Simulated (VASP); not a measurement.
# TaCl3F (Cm) in VASP: further runs

Runs on TaCl3F. Level: PBE. Tasks: single point, relaxation of cell and atoms.

All numbers are computed with VASP 6.6.1; they aren't measurements. Logs are shortened: lines on timing, memory, paths and dates and some standing lists are left out, and cuts for length are marked.

### 1 The cell of the first run

It takes space group Cm (No. 8, monoclinic). Conventional cell: a = 12.164 Å, b = 6.765 Å, c = 8.376 Å, α = 90.00°, β = 131.43°, γ = 90.00°. Ta (site symmetry 1) has 1 F at 1.88 Å and 5 Cl at 2.31 to 2.53 Å within 2.6 Å. Cl (site symmetry 1) has 1 Ta at 2.31 Å within 3.1 Å. Within 3.2 Å of Cl (site symmetry m) lie 2 Ta at 2.43 Å and 2 F at 3.08 Å. Cl (site symmetry m) has 2 Ta at 2.44 Å and 2 F at 3.10 Å within 3.2 Å. Within 3.4 Å of Cl (site symmetry m) lie 2 Ta at 2.53 Å and 2 F at 3.07 Å and 5 Cl at 3.32 to 3.39 Å. Within 3.4 Å of Cl (site symmetry m) lie 2 Ta at 2.53 Å and 2 F at 3.06 Å and 5 Cl at 3.32 to 3.39 Å. Within 2.5 Å of F (site symmetry 1) lie 1 Ta at 1.88 Å.

### 2 Single point, PBE

File INCAR:

```
  ALGO = Normal
  EDIFF = 1E-6
  ENCUT = 520
  GGA = PE
  ISIF = 2
  ISMEAR = 0
  LASPH = T
  LCHARG = T
  LELF = T
  LREAL = F
  LVHAR = T
  LWAVE = F
  NBANDS = 50
  NELM = 100
  PREC = Accurate
  SIGMA = 0.15
```

File KPOINTS:

```
k-points
0
Gamma
  3 3 2
```

File POSCAR:

```
TaCl3F
1.0
    6.0821664166     -3.3826498302     -0.0026031738
    6.0821664166      3.3826498302     -0.0026031738
   -5.5398680342      0.0000000000      6.2822709798
Ta Cl F
2 6 2
Direct
    0.2157823881      0.7779769248     -0.0031410062
    0.7779769248      0.2157823881     -0.0031410062
    0.9958254516      0.4984903181      0.7140557257
    0.4984903181      0.9958254516      0.7140557257
    0.0291528525      0.0291528525      0.7999549840
    0.9659351382      0.9659351382      0.1954939179
    0.4809097555      0.4809097555      0.1794889607
    0.5358880114      0.5358880114      0.8401491933
    0.4252720565      0.9767671032      0.2255417525
    0.9767671032      0.4252720565      0.2255417525
```

Potentials or basis: VASP PAW PBE potentials, release 64 (Ta_pv, Cl, F).

Started as:

```sh
$ cat potpaw_PBE.64/Ta_pv/POTCAR potpaw_PBE.64/Cl/POTCAR potpaw_PBE.64/F/POTCAR > POTCAR
$ mpirun -np 1 vasp_std > vasp.out
```

OUTCAR:

```text
EDIFF = 1E-6
   ENCUT = 520
   GGA = PE
   ISIF = 2
   ISMEAR = 0
   LASPH = T
   LREAL = F
   NELM = 100
   PREC = Accurate

 ion  position               nearest neighbor table
   1  0.216  0.778  0.997-   9 1.88   3 2.31   5 2.43   6 2.44   7 2.53   8 2.53   2 2.96
   2  0.778  0.216  0.997-  10 1.88   4 2.31   5 2.43   6 2.44   7 2.53   8 2.53   1 2.96
   3  0.996  0.498  0.714-   1 2.31
   4  0.498  0.996  0.714-   2 2.31
   5  0.029  0.029  0.800-   1 2.43   2 2.43
   6  0.966  0.966  0.195-   1 2.44   2 2.44
   7  0.481  0.481  0.179-   1 2.53   2 2.53
   8  0.536  0.536  0.840-   1 2.53   2 2.53
   9  0.425  0.977  0.226-   1 1.88
  10  0.977  0.425  0.226-   2 1.88

  LATTYP: Found a base centered monoclinic cell.
 ALAT       =    12.1643339474
 B/A-ratio  =     0.5561586594
 C/A-ratio  =     0.6885688572
 COS(beta)  =    -0.6617202210

  Lattice vectors:

 A1 = (   6.0821664166,  -3.3826498302,  -0.0026031738)
 A2 = (   6.0821664166,   3.3826498302,  -0.0026031738)
 A3 = (  -5.5398680342,   0.0000000000,   6.2822709798)

Analysis of symmetry for initial positions (statically):
=====================================================================
 Subroutine PRICEL returns:
 Original cell was already a primitive cell.

 Routine SETGRP: Setting up the symmetry group for a
 base centered monoclinic supercell.

 Subroutine GETGRP returns: Found  2 space group operations
 (whereof  2 operations were pure point group operations)
 out of a pool of  4 trial point group operations.

The static configuration has the point symmetry C_1h.

Analysis of symmetry for dynamics (positions and initial velocities):
=====================================================================
 Subroutine PRICEL returns:
 Original cell was already a primitive cell.

 Routine SETGRP: Setting up the symmetry group for a
 base centered monoclinic supercell.

 Subroutine GETGRP returns: Found  2 space group operations
 (whereof  2 operations were pure point group operations)
 out of a pool of  4 trial point group operations.

The dynamic configuration has the point symmetry C_1h.

 Subroutine INISYM returns: Found  2 space group operations
 (whereof  2 operations are pure point group operations),
 and found     1 'primitive' translations

----------------------------------------------------------------------------------------

                                     Primitive cell

  volume of cell :     258.4033

  direct lattice vectors                    reciprocal lattice vectors
     6.082166417 -3.382649830 -0.002603174     0.082238589 -0.147813113  0.072520101
     6.082166417  3.382649830 -0.002603174     0.082238589  0.147813113  0.072520101
    -5.539868034  0.000000000  6.282270980     0.000068154  0.000000000  0.159238207

  length of vectors
     6.959531232  6.959531232  8.375981525     0.184040938  0.184040938  0.159238221

  position of ions in fractional coordinates (direct lattice)
     0.215782388  0.777976925  0.996858994
     0.777976925  0.215782388  0.996858994
     0.995825452  0.498490318  0.714055726
     0.498490318  0.995825452  0.714055726
     0.029152852  0.029152852  0.799954984
     0.965935138  0.965935138  0.195493918
     0.480909756  0.480909756  0.179488961
     0.535888011  0.535888011  0.840149193
     0.425272056  0.976767103  0.225541752
     0.976767103  0.425272056  0.225541752

  ion indices of the primitive-cell ions
   primitive index   ion index
                 1           1
                 2           2
                 3           3
                 4           4
                 5           5
                 6           6
                 7           7
                 8           8
                 9           9
                10          10

----------------------------------------------------------------------------------------

 KPOINTS: k-points

Automatic generation of k-mesh.
 Grid dimensions read from file:
 generate k-points for:    3    3    2

 Generating k-lattice:

  Cartesian coordinates                     Fractional coordinates (reciprocal lattice)
     0.027412863 -0.049271038  0.024173367     0.333333333  0.000000000  0.000000000
     0.027412863  0.049271038  0.024173367     0.000000000  0.333333333  0.000000000
     0.000034077  0.000000000  0.079619103     0.000000000  0.000000000  0.500000000

  Length of vectors
     0.061346979  0.061346979  0.079619111

  Shift w.r.t. Gamma in fractional coordinates (k-lattice)
     0.000000000  0.000000000  0.000000000

 Subroutine IBZKPT returns following result:
 ===========================================

 Found      8 irreducible k-points:

 Following reciprocal coordinates:
            Coordinates               Weight
  0.000000  0.000000  0.000000      1.000000
  0.333333 -0.000000  0.000000      4.000000
  0.333333  0.333333  0.000000      2.000000
 -0.333333  0.333333  0.000000      2.000000
  0.000000  0.000000  0.500000      1.000000
  0.333333 -0.000000  0.500000      4.000000
  0.333333  0.333333  0.500000      2.000000
 -0.333333  0.333333  0.500000      2.000000
   k-points           NKPTS =      8   k-points in BZ     NKDIM =      8   number of bands    NBANDS=     50
   number of dos      NEDOS =    301   number of ions     NIONS =     10
   total plane-waves  NPLWV = 186624
   dimension x,y,z NGX =    54 NGY =   54 NGZ =   64
   dimension x,y,z NGXF=   108 NGYF=  108 NGZF=  128
   ions per type =               2   6   2
   NGX,Y,Z   is equivalent  to a cutoff of  12.90, 12.90, 12.70 a.u.
   NGXF,Y,Z  is equivalent  to a cutoff of  25.80, 25.80, 25.41 a.u.
 SYSTEM =  unknown system
   PREC   = accura    normal or accurate (medium, high low for compatibility)
   ISTART =      0    job   : 0-new  1-cont  2-samecut
   ICHARG =      2    charge: 1-file 2-atom 10-const
   ISPIN  =      1    spin polarized calculation?
   LNONCOLLINEAR =      F non collinear calculations
   LSORBIT =      F    spin-orbit coupling
   LASPH  =      T    aspherical Exc in radial PAW
   ENCUT  =  520.0 eV  38.22 Ry    6.18 a.u.  12.94 12.94 15.57*2*pi/ulx,y,z
   NELM   =    100;   NELMIN=  2; NELMDL= -5     # of ELM steps
   EDIFF  = 0.1E-05   stopping-criterion for ELM
   LREAL  =      F    real-space projection
   EDIFFG = 0.1E-04   stopping-criterion for IOM
   NSW    =      0    number of steps for IOM
   IBRION =     -1    ionic relax: 0-MD 1-quasi-New 2-CG
   NFREE  =      0    steps in history (QN), initial steepest desc. (CG)
   ISIF   =      2    stress and relaxation
   ISYM   =      2    0-nonsym 1-usesym 2-fastsym
   POTIM  = 0.5000    time-step for ionic-motion
   TEBEG  =    0.0;   TEEND  =   0.0 temperature during run
   PSTRESS=    0.0 pullay stress
   NELECT =      78.0000    total number of electrons
   NUPDOWN=      -1.0000    fix difference up-down
   EMIN   =  10.00;   EMAX   =-10.00  energy-range for DOS
   EFERMI =   0.00;   METHOD = LEGACY
   ISMEAR =     0;   SIGMA  =   0.15  broadening in eV -4-tet -1-fermi 0-gaus
   EFERMI_NEDOS =   21; number of points for ismear=-14 and -15
   IALGO  =     38    algorithm
   IMIX   =      4    mixing-type and parameters
     AMIX     =   0.40;   BMIX     =  1.00
     AMIX_MAG =   1.60;   BMIX_MAG =  1.00
  volume/ion in A,a.u.               =      25.84       174.38
  Fermi-wavevector in a.u.,A,eV,Ry     =   1.098180  2.075260 16.408628  1.206000
  Thomas-Fermi vector in A             =   2.234553
   LORBIT       =      0    0 simple, 1 ext, 2 COOP (PROOUT), +10 PAW based schemes
   GGA     = PE    functional components
   LHFCALC =     F    Hartree Fock is set to
   AEXX    =    0.0000 exact exchange contribution
   IVDW    =     0    specifies the selected vdW correction
   LEPSILON=     F    determine dielectric tensor
   LRPA    =     F    only Hartree local field effects (RPA)
 non-spin polarized calculation
 Gauss-broadening in eV      SIGMA  =   0.15
  energy-cutoff  :      520.00
  volume of cell :      258.40
 maximum number of plane-waves:      6979
 NGX is ok and might be reduce to    54
   NGX = 25   NGY = 25   NGZ = 31

 number of electron      77.9999995 magnetization

 Free energy of the ion-electron system (eV)
  ---------------------------------------------------
  ext. energy  EPLUGINS =         0.00000000
  ---------------------------------------------------
  free energy    TOTEN  =       -55.81518588 eV

  energy without entropy =      -55.81518588  energy(sigma->0) =      -55.81518588

 E-fermi :   1.2185     XC(G=0):  -7.9803

 val. band max:        0.3991949710   @ k =   0.3333  -0.0000   0.5000
 cond. band min:       1.9506729305   @ k =   0.0000   0.0000   0.0000
 fundamental gap:      1.5514779595
 Fermi energy:         1.2185462425

 k-point     1 :       0.0000    0.0000    0.0000
  band No.  band energies     occupation
      1     -35.2501      2.00000
      2     -35.2195      2.00000
      3     -34.8654      2.00000
      4     -34.7989      2.00000
      5     -34.7462      2.00000
      6     -34.5433      2.00000
[... 42 lines left out ...]
     49       6.1692      0.00000
     50       7.2749      0.00000

 k-point     2 :       0.3333   -0.0000    0.0000
  band No.  band energies     occupation
      1     -35.2489      2.00000
      2     -35.2208      2.00000
      3     -34.8462      2.00000
      4     -34.7954      2.00000
      5     -34.7499      2.00000
      6     -34.5638      2.00000
[... 42 lines left out ...]
     49       6.6654      0.00000
     50       7.5766      0.00000

 k-point     3 :       0.3333    0.3333    0.0000
  band No.  band energies     occupation
      1     -35.2502      2.00000
      2     -35.2195      2.00000
      3     -34.8654      2.00000
      4     -34.7989      2.00000
      5     -34.7462      2.00000
      6     -34.5433      2.00000
[... 42 lines left out ...]
     49       7.2095      0.00000
     50       7.8494      0.00000

 k-point     4 :      -0.3333    0.3333    0.0000
  band No.  band energies     occupation
      1     -35.2489      2.00000
      2     -35.2208      2.00000
      3     -34.8462      2.00000
      4     -34.7954      2.00000
      5     -34.7498      2.00000
      6     -34.5638      2.00000
[... 42 lines left out ...]
     49       7.3712      0.00000
     50       7.9193      0.00000

 k-point     5 :       0.0000    0.0000    0.5000
  band No.  band energies     occupation
      1     -35.2502      2.00000
      2     -35.2195      2.00000
      3     -34.8654      2.00000
      4     -34.7989      2.00000
      5     -34.7462      2.00000
      6     -34.5433      2.00000
[... 42 lines left out ...]
     49       7.0949      0.00000
     50       7.3303      0.00000

 k-point     6 :       0.3333   -0.0000    0.5000
  band No.  band energies     occupation
      1     -35.2489      2.00000
      2     -35.2208      2.00000
      3     -34.8462      2.00000
      4     -34.7954      2.00000
      5     -34.7499      2.00000
      6     -34.5638      2.00000
[... 42 lines left out ...]
     49       7.0335      0.00000
     50       7.8404      0.00000

 k-point     7 :       0.3333    0.3333    0.5000
  band No.  band energies     occupation
      1     -35.2502      2.00000
      2     -35.2195      2.00000
      3     -34.8654      2.00000
      4     -34.7989      2.00000
      5     -34.7462      2.00000
      6     -34.5433      2.00000
[... 42 lines left out ...]
     49       6.4488      0.00000
     50       7.7029      0.00000

 k-point     8 :      -0.3333    0.3333    0.5000
  band No.  band energies     occupation
      1     -35.2489      2.00000
      2     -35.2208      2.00000
      3     -34.8462      2.00000
      4     -34.7954      2.00000
      5     -34.7499      2.00000
      6     -34.5638      2.00000
[... 42 lines left out ...]
     49       7.3266      0.00000
     50       7.7359      0.00000

------------------------ aborting loop because EDIFF is reached ----------------------------------------

  FORCE on cell =-STRESS in cart. coord.  units (eV):
  Direction    XX          YY          ZZ          XY          YZ          ZX
  --------------------------------------------------------------------------------------
  -------------------------------------------------------------------------------------
  Total        1.1404271      0.3411973      1.1380844      0.0000000      0.0000000      0.4022231
  in kB        7.0709872      2.1155247      7.0564620      0.0000000      0.0000000      2.4939029
  external PRESSURE =       5.4143246 kB  Pullay stress =       0.0000000 kB

 VOLUME and BASIS-vectors are now :
 -----------------------------------------------------------------------------
  energy-cutoff  :      520.00
  volume of cell :      258.40
      direct lattice vectors                 reciprocal lattice vectors
     6.082166417 -3.382649830 -0.002603174     0.082238589 -0.147813113  0.072520101
     6.082166417  3.382649830 -0.002603174     0.082238589  0.147813113  0.072520101
    -5.539868034  0.000000000  6.282270980     0.000068154  0.000000000  0.159238207

 POSITION                                       TOTAL-FORCE (eV/Angst)
 -----------------------------------------------------------------------------------
      0.52174      1.90171      6.25995        -0.159677      0.047728     -0.193061
      0.52174     -1.90171      6.25995        -0.159677     -0.047728     -0.193061
      5.13290     -1.68231      4.48200         0.012326      0.010906      0.012228
      5.13290      1.68231      4.48200         0.012326     -0.010906      0.012228
     -4.07702      0.00000      5.02538        -0.016723      0.000000     -0.011034
     10.66695      0.00000      1.22312        -0.013714      0.000000     -0.014362
      4.85560      0.00000      1.12509         0.019577      0.000000      0.000486
      1.86440      0.00000      5.27525        -0.007487      0.000000      0.027442
      7.27796      1.86551      1.41326         0.156525     -0.004710      0.179567
      7.27796     -1.86551      1.41326         0.156525      0.004710      0.179567
 -----------------------------------------------------------------------------------
    total drift:                                0.000292      0.000000     -0.000259

  FREE ENERGIE OF THE ION-ELECTRON SYSTEM (eV)
  ---------------------------------------------------
  free  energy   TOTEN  =       -55.8151858833 eV

  energy  without entropy=      -55.8151858833  energy(sigma->0) =      -55.81518588
```

It took 3.6 min on 1 thread of Intel Xeon 8259CL, shared host; peak memory 0.49 GiB.

Results:

```yaml
Free_energy: -55.8152 eV
Pressure: 0.5 GPa
Largest_force: 0.255 eV/Å
Band_gap_on_the_k_mesh: 1.55 eV (least direct gap 1.58 eV)
```

Forces in eV/Å, atoms in the order of the input:
```
Ta  -0.160  0.048 -0.193
Ta  -0.160 -0.048 -0.193
Cl   0.012  0.011  0.012
Cl   0.012 -0.011  0.012
Cl  -0.017  0.000 -0.011
Cl  -0.014  0.000 -0.014
Cl   0.020  0.000  0.000
Cl  -0.007  0.000  0.027
F    0.157 -0.005  0.180
F    0.157  0.005  0.180
```

Stress tensor (GPa, compression positive):
```
0.71 0.00 0.25
0.00 0.21 0.00
0.25 0.00 0.71
```

Levels at points of the mesh, in eV from the valence-band top:
```csv
k point,band 37,band 38,band 39,band 40,band 41,band 42
"(0.00, 0.00, 0.00)",-1.60,-1.38,-0.03,1.55,1.97,2.43
"(0.00, 0.00, 0.50)",-1.78,-1.41,0.00,1.72,2.04,2.54
```

Caveat: spin-orbit coupling is left out, which moves the levels of the heavy elements; this functional lacks dispersion, which binds layers or chains, so the pressure and a relaxed spacing across them are unreliable.

(Continued in part 2 of 2.)
